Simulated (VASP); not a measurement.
The system is InSb.

```xyz
2
Lattice="3.7690 0.0000 0.0000 0.0000 3.7690 0.0000 0.0000 0.0000 3.7690" Properties=species:S:1:pos:R:3 pbc="T T T"
In    0.0000    0.0000    0.0000
Sb    1.8845    1.8845    1.8845
```

Base run:

```yaml
Program: VASP 6.6.1
Functional: r2SCAN
Potentials_or_basis: VASP PAW PBE potentials, release 64 (In_d, Sb)
Cutoff: 550 eV
k_mesh: 6 × 6 × 6
Occupations: fermi-dirac, width 0.02 eV
Spin: no spin polarisation
```

Its results: band gap on the k mesh zero (bands 9 and 10 overlap by 3.55 eV); pressure 0.0 GPa.

Problem. The run is repeated on the same cell with these changes: functional from r2SCAN to PBE; cutoff from 550 eV to 500 eV. What comes out?

Solution. Band gap on the k mesh zero (bands 9 and 10 overlap by 3.42 eV); pressure 1.0 GPa.

Caveats: the structure was generated, so it needn't be the stable form of InSb; spin-orbit coupling is left out, which moves the levels of the heavy elements; the PAW data sets were made with another functional, which shifts forces and pressure a little (at least some runs).

Wall times with 2 atoms in the input: PBE single point, 8.3 s; r2SCAN single point, 47 s. They ran on one MPI rank of Intel Xeon Platinum 8488C (Sapphire Rapids). Launch command: `mpirun -np 1 vasp_std > vasp.out`. Each time covers all that its run computed. The hosts were shared, so the times are rough.
